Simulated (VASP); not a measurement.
A run of VASP 6.6.1 is set up as follows.

INCAR

```
PREC     = Accurate       # precision mode
ENCUT    = 400            # plane-wave cutoff, eV
EDIFF    = 1E-6           # SCF threshold, eV
ISMEAR   = -1             # smearing method
SIGMA    = 0.1362         # smearing width, eV
LREAL    = F              # projectors in reciprocal space
LASPH    = T              # aspherical terms in the spheres
NELM     = 120            # most SCF steps
ALGO     = Normal         # electronic algorithm
ISIF     = 2              # what is computed and relaxed
LWAVE    = F              # write WAVECAR
LCHARG   = F              # write CHGCAR
GGA      = PS             # functional
ISYM     = 0            
NBANDS   = 86             # bands
GGA_COMPAT= F
```

File KPOINTS:

```
Automatic mesh
0
Gamma
  1 1 1
  0.25 0.25 0.25
```

The input POSCAR:

```
Cd4Te3Se
1.0
    8.6414990000      0.0324630000      0.1037470000
    0.0324630000      8.2484300000      0.2550010000
    0.1037470000      0.2550010000      8.4862870000
Cd Te Se
8 6 2
Direct
    0.6494327560      0.6925748568      0.9854205990
    0.5762509551      0.6847076494      0.4247475435
    0.2369929929      0.2969852634      0.3583646357
    0.9510214369      0.2268975554      0.0514562229
    0.8257719200      0.5555441223      0.7378251919
    0.2696748433      0.0665287065      0.9141892276
    0.4636151664      0.1268502278      0.6132424442
    0.1871751541      0.7097561357      0.9486469895
    0.7520553568      0.2337319753      0.7982760453
    0.0766605761      0.8767783095      0.2515239409
    0.0125857240      0.5058773827      0.3162036625
    0.3249464388      0.3890349497      0.8201917376
    0.7294945343      0.9312423589      0.1558386368
    0.4190198171      0.5346436315      0.2111630552
    0.3061427653      0.9733441421      0.4297852379
    0.7160955503      0.8450240618      0.6658505957
```

Potentials or basis: VASP PAW PBE potentials, release 64 (Cd, Te, Se).

The run is started by

```console
$ cat potpaw_PBE.64/Cd/POTCAR potpaw_PBE.64/Te/POTCAR potpaw_PBE.64/Se/POTCAR > POTCAR
$ mpirun -np 1 vasp_std > vasp.out
```

(1) What does it give for the largest force?

(2) What does it give for the pressure?

Answers

(1) 1.545 eV/Å.

(2) -2.0 GPa.

Caveat: the k points lie up to 0.76 Å⁻¹ apart; the atoms stand as in a frame of molecular dynamics; the PAW data sets were made with another functional, which shifts forces and pressure a little.

Run time: the PBEsol single point behind this (16 atoms in its input) took 74 s (wall time) on one MPI rank of Intel Xeon (Emerald Rapids). The host was shared, so the time is rough.
